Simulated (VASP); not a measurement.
# MoS2 (P6_3/mmc) in VASP: notebook, part 2 of 2

VASP 6.6.1. Earlier steps stand in the parts before.

### 3 Single point, PBEsol

INCAR

```
PREC     = Accurate       # precision mode
ENCUT    = 520            # plane-wave cutoff, eV
EDIFF    = 1E-7           # SCF threshold, eV
ISMEAR   = 1              # smearing method
SIGMA    = 0.149          # smearing width, eV
LREAL    = False          # projectors in reciprocal space
LASPH    = True           # aspherical terms in the spheres
NELM     = 80             # most SCF steps
ALGO     = Normal         # electronic algorithm
ISIF     = 2              # what is computed and relaxed
LWAVE    = False          # write WAVECAR
LCHARG   = True           # write CHGCAR
GGA      = PS             # functional
LELF     = True           # ELF
LVHAR    = True         
NBANDS   = 35             # bands
```

KPOINTS

```
regular mesh
0
Gamma
  12 12 2
```

POSCAR

```
MoS2
1.0
    3.1416453610      0.0000000000      0.0000000000
   -1.5708226805      2.7207446923      0.0000000000
    0.0000000000      0.0000000000     12.6960000000
Mo S
2 4
Direct
    0.3333333333      0.6666666667      0.2500000000
    0.6666666667      0.3333333333      0.7500000000
    0.3333333333      0.6666666667      0.6259932117
    0.6666666667      0.3333333333      0.1259932117
    0.3333333333      0.6666666667      0.8740067883
    0.6666666667      0.3333333333      0.3740067883
```

Potentials or basis: VASP PAW PBE potentials, release 64 (Mo_sv, S).

The run is started by

```console
$ cat potpaw_PBE.64/Mo_sv/POTCAR potpaw_PBE.64/S/POTCAR > POTCAR
$ mpirun -np 1 vasp_std > vasp.out
```

OUTCAR:

```text
PREC = Accurate
   ENCUT = 520
   EDIFF = 1E-7
   ISMEAR = 1
   LREAL = False
   LASPH = True
   NELM = 80
   ISIF = 2
   GGA = PS

 ion  position               nearest neighbor table
   1  0.333  0.667  0.250-   4 2.40   6 2.40   4 2.40   6 2.40   4 2.40   6 2.40
   2  0.667  0.333  0.750-   3 2.40   5 2.40   3 2.40   5 2.40   3 2.40   5 2.40
   3  0.333  0.667  0.626-   2 2.40   2 2.40   2 2.40
   4  0.667  0.333  0.126-   1 2.40   1 2.40   1 2.40
   5  0.333  0.667  0.874-   2 2.40   2 2.40   2 2.40
   6  0.667  0.333  0.374-   1 2.40   1 2.40   1 2.40

  LATTYP: Found a hexagonal cell.
 ALAT       =     3.1416453610
 C/A-ratio  =     4.0411945147

  Lattice vectors:

 A1 = (   3.1416453610,   0.0000000000,   0.0000000000)
 A2 = (  -1.5708226805,   2.7207446923,   0.0000000000)
 A3 = (   0.0000000000,   0.0000000000,  12.6960000000)

Analysis of symmetry for initial positions (statically):
=====================================================================
 Subroutine PRICEL returns:
 Original cell was already a primitive cell.

[... 183 lines left out ...]
 cond. band min:       8.0983956608   @ k =   0.1667   0.1667   0.0000
 fundamental gap:      1.0342144530
 Fermi energy:         7.1281320586

 k-point     1 :       0.0000    0.0000    0.0000
  band No.  band energies     occupation
      1     -54.1458      2.00000
      2     -54.1458      2.00000
      3     -28.3516      2.00000
      4     -28.3515      2.00000
      5     -28.0864      2.00000
      6     -28.0864      2.00000
[... 901 lines left out ...]
     34      10.7592      0.00000
     35      13.9422      0.00000

 [... further k-points ...]

------------------------ aborting loop because EDIFF is reached ----------------------------------------

  FORCE on cell =-STRESS in cart. coord.  units (eV):
  Direction    XX          YY          ZZ          XY          YZ          ZX
  --------------------------------------------------------------------------------------
  -------------------------------------------------------------------------------------
  Total       -0.6565464     -0.6565464     -1.9135637      0.0000000     -0.0000000     -0.0000000
  in kB       -9.6931330     -9.6931330    -28.2515079      0.0000000     -0.0000000     -0.0000000
  external PRESSURE =     -15.8792579 kB  Pullay stress =       0.0000000 kB

 VOLUME and BASIS-vectors are now :
 -----------------------------------------------------------------------------
  energy-cutoff  :      520.00
  volume of cell :      108.52
      direct lattice vectors                 reciprocal lattice vectors
     3.141645361  0.000000000  0.000000000     0.318304546  0.183773215  0.000000000
    -1.570822681  2.720744692  0.000000000     0.000000000  0.367546431  0.000000000
     0.000000000  0.000000000 12.696000000     0.000000000  0.000000000  0.078764965

 POSITION                                       TOTAL-FORCE (eV/Angst)
 -----------------------------------------------------------------------------------
     -0.00000      1.81383      3.17400         0.000000      0.000000     -0.000000
      1.57082      0.90691      9.52200        -0.000000     -0.000000     -0.000000
     -0.00000      1.81383      7.94761         0.000000     -0.000000      0.286806
      1.57082      0.90691      1.59961        -0.000000      0.000000      0.286806
     -0.00000      1.81383     11.09639         0.000000     -0.000000     -0.286806
      1.57082      0.90691      4.74839        -0.000000      0.000000     -0.286806
 -----------------------------------------------------------------------------------
    total drift:                               -0.000000      0.000000     -0.000000

  FREE ENERGIE OF THE ION-ELECTRON SYSTEM (eV)
  ---------------------------------------------------
  free  energy   TOTEN  =       -46.8965319567 eV

  energy  without entropy=      -46.8967942900  energy(sigma->0) =      -46.89661940
```

stdout:

```text
POSCAR found type information on POSCAR MoS
 POSCAR found :  2 types and       6 ions
 scaLAPACK will be used
 -----------------------------------------------------------------------------
|                                                                             |
|                                                                             |
|     You enforced a specific xc type in the INCAR file but a different       |
|     I HOPE YOU KNOW WHAT YOU ARE DOING!                                     |
|                                                                             |
 -----------------------------------------------------------------------------

 LDA part: xc-table for (Slater+PW92), standard interpolation
 POSCAR, INCAR and KPOINTS ok, starting setup
 FFT: planning ... GRIDC
 FFT: planning ... GRID_SOFT
 FFT: planning ... GRID
 WAVECAR not read
 entering main loop
```

It took 85 s on 1 thread of Intel Xeon Platinum 8488C (Sapphire Rapids), shared host; peak memory 0.28 GiB.

Results:

```
Free energy            : -46.8965 eV
Pressure               : -1.6 GPa
Largest force          : 0.287 eV/Å
Band gap on the k mesh : 1.03 eV (least direct gap 1.77 eV)
```

Forces on the atoms (eV/Å):
```
Mo   0.000  0.000  0.000
Mo   0.000  0.000  0.000
S    0.000  0.000  0.287
S    0.000  0.000  0.287
S    0.000  0.000 -0.287
S    0.000  0.000 -0.287
```

Stress tensor (GPa, compression positive):
```
-0.97  0.00  0.00
 0.00 -0.97  0.00
 0.00  0.00 -2.83
```

Caveat: the PAW data sets were made with another functional, which shifts forces and pressure a little; this functional lacks dispersion, which binds layers or chains, so the pressure and a relaxed spacing across them are unreliable. A k mesh can miss the band edges.

### 4 Against experiment

Step 2. Measured gap of MoS2: 1.3 eV (indirect; 300 K; “Multiwavelength excitation Raman Scattering Analysis of bulk and 2 dimensional MoS2: Vibrational properties of atomically thin MoS2 layers”, 2015, arxiv:1506.03228). This calculation gives 0.55 eV (-0.75 eV). Spin-orbit coupling on Mo is left out. The value is that of PBEsol on a finite k mesh, which can miss the band edges, without temperature or zero-point motion. Semilocal functionals fall short of measured gaps as a rule.
